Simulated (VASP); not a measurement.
# ScAsS (P3m1) in VASP: relaxation of cell and atoms with PBE

Aim: the relaxation of cell and atoms of ScAsS with PBE.

Everything below comes from runs of VASP 6.6.1. Logs are shortened: lines on timing, memory, paths and dates and some standing lists are left out, and cuts for length are marked.

## Step 1: The cell of the first run

It takes space group P3m1 (No. 156, trigonal). Conventional cell: a = 3.472 Å, b = 3.472 Å, c = 6.841 Å, α = 90.00°, β = 90.00°, γ = 120.00°. Within 3.2 Å of Sc (site symmetry 3m) lie 3 S at 2.43 Å and 3 As at 3.00 Å. As (site symmetry 3m) has 3 Sc at 3.00 Å and 6 As at 3.47 Å and 3 S at 3.80 Å within 3.9 Å. S (site symmetry 3m) has 3 Sc at 2.43 Å within 3.2 Å.

The cell was generated, and may not be a known phase.

## Step 2: Relaxation of cell and atoms, PBE

INCAR reads:

```
SYSTEM = ScAsS
PREC = Accurate
ENCUT = 500
EDIFF = 1E-7
ISMEAR = 0
SIGMA = 0.1
LREAL = .FALSE.
LASPH = .TRUE.
NELM = 120
ALGO = Normal
ISIF = 3
LWAVE = .FALSE.
LCHARG = .FALSE.
GGA = PE
IBRION = 2
NSW = 100
EDIFFG = -0.01
GGA_COMPAT = .FALSE.
NELMIN = 4
```

KPOINTS reads:

```
Automatic mesh
0
G
  18 18 8
  0 0 0
```

POSCAR reads:

```
ScAsS
1.0
    3.4719054933      0.0000000000      0.0000000000
   -1.7359527467      3.0067583568      0.0000000000
    0.0000000000      0.0000000000      6.8408196935
Sc As S
1 1 1
Direct
    0.0000000000      0.0000000000      0.0416078454
    0.6666666667      0.3333333333      0.7154933224
    0.3333333333      0.6666666667      0.2428988322
```

Potentials or basis: VASP PAW PBE potentials, release 64 (Sc_sv, As, S).

Command:

```
$ cat potpaw_PBE.64/Sc_sv/POTCAR potpaw_PBE.64/As/POTCAR potpaw_PBE.64/S/POTCAR > POTCAR
$ mpirun -np 1 vasp_std > vasp.out
```

OUTCAR:

```text
SYSTEM = ScAsS
   PREC = Accurate
   ENCUT = 500
   EDIFF = 1E-7
   ISMEAR = 0
   LREAL = .FALSE.
   LASPH = .TRUE.
   NELM = 120
   ISIF = 3
   GGA = PE
   IBRION = 2
   NSW = 100
   EDIFFG = -0.01
   NELMIN = 4

 ion  position               nearest neighbor table
   1  0.000  0.000  0.042-   3 2.43   3 2.43   3 2.43   2 3.00   2 3.00   2 3.00
   2  0.667  0.333  0.715-   1 3.00   1 3.00   1 3.00
   3  0.333  0.667  0.243-   1 2.43   1 2.43   1 2.43

  LATTYP: Found a hexagonal cell.
 ALAT       =     3.4719054933
 C/A-ratio  =     1.9703358017

  Lattice vectors:

 A1 = (   3.4719054933,   0.0000000000,   0.0000000000)
 A2 = (  -1.7359527467,   3.0067583568,   0.0000000000)
 A3 = (   0.0000000000,   0.0000000000,   6.8408196935)

Analysis of symmetry for initial positions (statically):
=====================================================================
 Subroutine PRICEL returns:
 Original cell was already a primitive cell.

 Routine SETGRP: Setting up the symmetry group for a
 hexagonal supercell.

 Subroutine GETGRP returns: Found  6 space group operations
 (whereof  6 operations were pure point group operations)
 out of a pool of 24 trial point group operations.

The static configuration has the point symmetry C_3v.

Analysis of symmetry for dynamics (positions and initial velocities):
=====================================================================
 Subroutine PRICEL returns:
 Original cell was already a primitive cell.

 Routine SETGRP: Setting up the symmetry group for a
 hexagonal supercell.

 Subroutine GETGRP returns: Found  6 space group operations
 (whereof  6 operations were pure point group operations)
 out of a pool of 24 trial point group operations.

The dynamic configuration has the point symmetry C_3v.

 Subroutine INISYM returns: Found  6 space group operations
 (whereof  6 operations are pure point group operations),
 and found     1 'primitive' translations

----------------------------------------------------------------------------------------

                                     Primitive cell

  volume of cell :      71.4126

  direct lattice vectors                    reciprocal lattice vectors
     3.471905493  0.000000000  0.000000000     0.288026273  0.166292046  0.000000000
    -1.735952747  3.006758357  0.000000000     0.000000000  0.332584093  0.000000000
     0.000000000  0.000000000  6.840819694     0.000000000  0.000000000  0.146181312

  length of vectors
     3.471905493  3.471905493  6.840819694     0.332584093  0.332584093  0.146181312

  position of ions in fractional coordinates (direct lattice)
     0.000000000  0.000000000  0.041607845
     0.666666667  0.333333333  0.715493322
     0.333333333  0.666666667  0.242898832

  ion indices of the primitive-cell ions
   primitive index   ion index
                 1           1
                 2           2
                 3           3

----------------------------------------------------------------------------------------

 KPOINTS: Automatic mesh

Automatic generation of k-mesh.
 Grid dimensions read from file:
 generate k-points for:   18   18    8

 Generating k-lattice:

  Cartesian coordinates                     Fractional coordinates (reciprocal lattice)
     0.016001460  0.009238447  0.000000000     0.055555556  0.000000000  0.000000000
     0.000000000  0.018476894  0.000000000     0.000000000  0.055555556  0.000000000
     0.000000000  0.000000000  0.018272664     0.000000000  0.000000000  0.125000000

  Length of vectors
     0.018476894  0.018476894  0.018272664

  Shift w.r.t. Gamma in fractional coordinates (k-lattice)
     0.000000000  0.000000000  0.000000000

 Subroutine IBZKPT returns following result:
 ===========================================

 Found    266 irreducible k-points:

 Following reciprocal coordinates:
            Coordinates               Weight
  0.000000  0.000000  0.000000      1.000000
  0.055556 -0.000000  0.000000      6.000000
  0.111111 -0.000000  0.000000      6.000000
  0.166667 -0.000000  0.000000      6.000000
  0.222222 -0.000000  0.000000      6.000000
  0.277778  0.000000  0.000000      6.000000
[... 16 lines left out ...]
  0.333333  0.111111  0.000000     12.000000
  0.388889  0.111111  0.000000     12.000000
 [... further k-points ...]
   k-points           NKPTS =    266   k-points in BZ     NKDIM =    266   number of bands    NBANDS=     15
   number of dos      NEDOS =    301   number of ions     NIONS =      3
   total plane-waves  NPLWV =  39200
   dimension x,y,z NGX =    28 NGY =   28 NGZ =   50
   dimension x,y,z NGXF=    56 NGYF=   56 NGZF=  100
   ions per type =               1   1   1
   NGX,Y,Z   is equivalent  to a cutoff of  13.41, 13.41, 12.15 a.u.
   NGXF,Y,Z  is equivalent  to a cutoff of  26.81, 26.81, 24.30 a.u.
 SYSTEM =  ScAsS
   PREC   = accura    normal or accurate (medium, high low for compatibility)
   ISTART =      0    job   : 0-new  1-cont  2-samecut
   ICHARG =      2    charge: 1-file 2-atom 10-const
   ISPIN  =      1    spin polarized calculation?
   LNONCOLLINEAR =      F non collinear calculations
   LSORBIT =      F    spin-orbit coupling
   LASPH  =      T    aspherical Exc in radial PAW
   ENCUT  =  500.0 eV  36.75 Ry    6.06 a.u.   6.33  6.33 12.47*2*pi/ulx,y,z
   NELM   =    120;   NELMIN=  4; NELMDL= -5     # of ELM steps
   EDIFF  = 0.1E-06   stopping-criterion for ELM
   LREAL  =      F    real-space projection
   EDIFFG = -.1E-01   stopping-criterion for IOM
   NSW    =    100    number of steps for IOM
   IBRION =      2    ionic relax: 0-MD 1-quasi-New 2-CG
   NFREE  =      1    steps in history (QN), initial steepest desc. (CG)
   ISIF   =      3    stress and relaxation
   ISYM   =      2    0-nonsym 1-usesym 2-fastsym
   POTIM  = 0.5000    time-step for ionic-motion
   TEBEG  =    0.0;   TEEND  =   0.0 temperature during run
   PSTRESS=    0.0 pullay stress
   NELECT =      22.0000    total number of electrons
   NUPDOWN=      -1.0000    fix difference up-down
   EMIN   =  10.00;   EMAX   =-10.00  energy-range for DOS
   EFERMI =   0.00;   METHOD = LEGACY
   ISMEAR =     0;   SIGMA  =   0.10  broadening in eV -4-tet -1-fermi 0-gaus
   EFERMI_NEDOS =   21; number of points for ismear=-14 and -15
   IALGO  =     38    algorithm
   IMIX   =      4    mixing-type and parameters
     AMIX     =   0.40;   BMIX     =  1.00
     AMIX_MAG =   1.60;   BMIX_MAG =  1.00
  volume/ion in A,a.u.               =      23.80       160.64
  Fermi-wavevector in a.u.,A,eV,Ry     =   1.105667  2.089407 16.633105  1.222499
  Thomas-Fermi vector in A             =   2.242157
   LORBIT       =      0    0 simple, 1 ext, 2 COOP (PROOUT), +10 PAW based schemes
   GGA     = PE    functional components
   LHFCALC =     F    Hartree Fock is set to
   AEXX    =    0.0000 exact exchange contribution
   IVDW    =     0    specifies the selected vdW correction
   LEPSILON=     F    determine dielectric tensor
   LRPA    =     F    only Hartree local field effects (RPA)
 conjugate gradient relaxation of ions
 non-spin polarized calculation
 Gauss-broadening in eV      SIGMA  =   0.10
  energy-cutoff  :      500.00
  volume of cell :       71.41
 maximum number of plane-waves:      1831
 NGX is ok and might be reduce to    28
   NGX = 13   NGY = 13   NGZ = 25

--------------------------------------- Ionic step        1  -------------------------------------------

 number of electron      22.0000001 magnetization

 Free energy of the ion-electron system (eV)
  ---------------------------------------------------
  ext. energy  EPLUGINS =         0.00000000
  ---------------------------------------------------
  free energy    TOTEN  =       -17.45945122 eV

  energy without entropy =      -17.45052897  energy(sigma->0) =      -17.45499010

------------------------ aborting loop because EDIFF is reached ----------------------------------------

  FORCE on cell =-STRESS in cart. coord.  units (eV):
  Direction    XX          YY          ZZ          XY          YZ          ZX
  --------------------------------------------------------------------------------------
  -------------------------------------------------------------------------------------
  Total        0.0581016      0.0581016      0.0822701     -0.0000000     -0.0000000     -0.0000000
  in kB        1.3035402      1.3035402      1.8457729     -0.0000000     -0.0000000     -0.0000000
  external PRESSURE =       1.4842844 kB  Pullay stress =       0.0000000 kB
[... 59 lines left out ...]
  energy  without entropy=      -17.4505603125  energy(sigma->0) =      -17.45502391

--------------------------------------- Ionic step        3  -------------------------------------------

 number of electron      22.0000000 magnetization

 Free energy of the ion-electron system (eV)
  ---------------------------------------------------
  ext. energy  EPLUGINS =         0.00000000
  ---------------------------------------------------
  free energy    TOTEN  =       -17.45955488 eV

  energy without entropy =      -17.45062992  energy(sigma->0) =      -17.45509240

 E-fermi :   2.5790     XC(G=0):  -9.3506

 val. band max:        2.5749423095   @ k =   0.0000   0.2778   0.1250
 cond. band min:       2.5823506105   @ k =   0.3333   0.1667   0.5000
 fundamental gap:      0.0074083010
 Fermi energy:         2.5790221096

 k-point     1 :       0.0000    0.0000    0.0000
  band No.  band energies     occupation
      1     -45.9664      2.00000
      2     -24.6607      2.00000
      3     -24.5267      2.00000
      4     -24.5267      2.00000
      5      -9.3975      2.00000
      6      -7.8110      2.00000
      7      -1.1920      2.00000
      8       1.7349      2.00000
      9       1.7349      2.00000
     10       2.5149      1.63541
     11       5.4357      0.00000
     12       5.4656      0.00000
     13       5.4656      0.00000
     14       5.5005      0.00000
     15       5.5005      0.00000
[... 397 lines left out ...]
 k-point    24 :       0.3889    0.1111    0.0000
  band No.  band energies     occupation
      1     -45.9460      2.00000
      2     -24.7197      2.00000
      3     -24.6169      2.00000
      4     -24.5857      2.00000
      5      -8.4543      2.00000
      6      -6.3643      2.00000
      7      -0.8505      2.00000
      8       0.0489      2.00000
      9       0.7538      2.00000
     10       1.2458      2.00000
     11       2.1393      2.00000
     12       2.9570      0.00000
     13       4.9775      0.00000
     14       6.2155      0.00000
     15       6.7940      0.00000

 [... further k-points ...]

------------------------ aborting loop because EDIFF is reached ----------------------------------------

  FORCE on cell =-STRESS in cart. coord.  units (eV):
  Direction    XX          YY          ZZ          XY          YZ          ZX
  --------------------------------------------------------------------------------------
  -------------------------------------------------------------------------------------
  Total       -0.0077554     -0.0077554      0.0021915      0.0000000     -0.0000000     -0.0000000
  in kB       -0.1736915     -0.1736915      0.0490812      0.0000000     -0.0000000     -0.0000000
  external PRESSURE =      -0.0994339 kB  Pullay stress =       0.0000000 kB
[... 18 lines left out ...]
  FREE ENERGIE OF THE ION-ELECTRON SYSTEM (eV)
  ---------------------------------------------------
  free  energy   TOTEN  =       -17.4595548756 eV

  energy  without entropy=      -17.4506299176  energy(sigma->0) =      -17.45509240

 reached required accuracy - stopping structural energy minimisation
```

Wall time 17 min (1 thread of Intel Xeon 8259CL, shared host); peak memory 0.46 GiB.

What came out:

```yaml
Free_energy: -17.4596 eV
Relaxed_volume: 23.85 Å³/atom
Relaxed_cell: a = 3.474 Å, b = 3.474 Å, c = 6.846 Å, α = 90.00°, β = 90.00°, γ = 120.00°
Space_group_after_relaxing_to_0.1_Å: P3m1 (No. 156)
Energy_gained_by_relaxing: 0.0 meV/atom
Ionic_steps: 3
Pressure_after_relaxing: 0.0 GPa
Largest_force_after_relaxing: 0.005 eV/Å
Band_gap_on_the_k_mesh: zero (bands 11 and 12 overlap by 3.26 eV)
```

Forces in eV/Å, atoms in the order of the input:
```
Sc   0.000  0.000 -0.003
As   0.000  0.000 -0.002
S    0.000  0.000  0.005
```

Step by step:
```tsv
step	energy change (eV)	largest force (eV/Å)	pressure (GPa)	volume (Å³)
1	0.0000	0.0448	0.15	71.41
2	0.0000	0.0273	-0.14	71.64
3	-0.0001	0.0052	-0.01	71.54
```

Final structure:
```yaml
crystal:
  lattice:
    - [3.47369, 0.00000, 0.00000]
    - [-1.73684, 3.00830, 0.00000]
    - [0.00000, 0.00000, 6.84579]
  atoms:
    - { symbol: Sc, position: [0.00000, 0.00000, 0.04147] }
    - { symbol: As, position: [0.66667, 0.33333, 0.71546] }
    - { symbol: S, position: [0.33333, 0.66667, 0.24307] }
```

Levels at points of the mesh, in eV from the Fermi level:
| k point | band 9 | band 10 | band 11 | band 12 | band 13 | band 14 |
| --- | --- | --- | --- | --- | --- | --- |
| (0.00, 0.00, 0.00) | -0.84 | -0.06 | 2.86 | 2.89 | 2.89 | 2.92 |
| (0.50, 0.00, 0.00) | -1.79 | -1.12 | -0.55 | 1.26 | 1.91 | 3.95 |
| (0.00, 0.00, 0.50) | -0.84 | -0.84 | 2.81 | 2.81 | 2.90 | 2.90 |
| (0.50, 0.00, 0.50) | -1.54 | -1.15 | -0.17 | 1.37 | 1.79 | 3.97 |

Caveat: this functional lacks dispersion, which binds layers or chains, so the pressure and a relaxed spacing across them are unreliable.
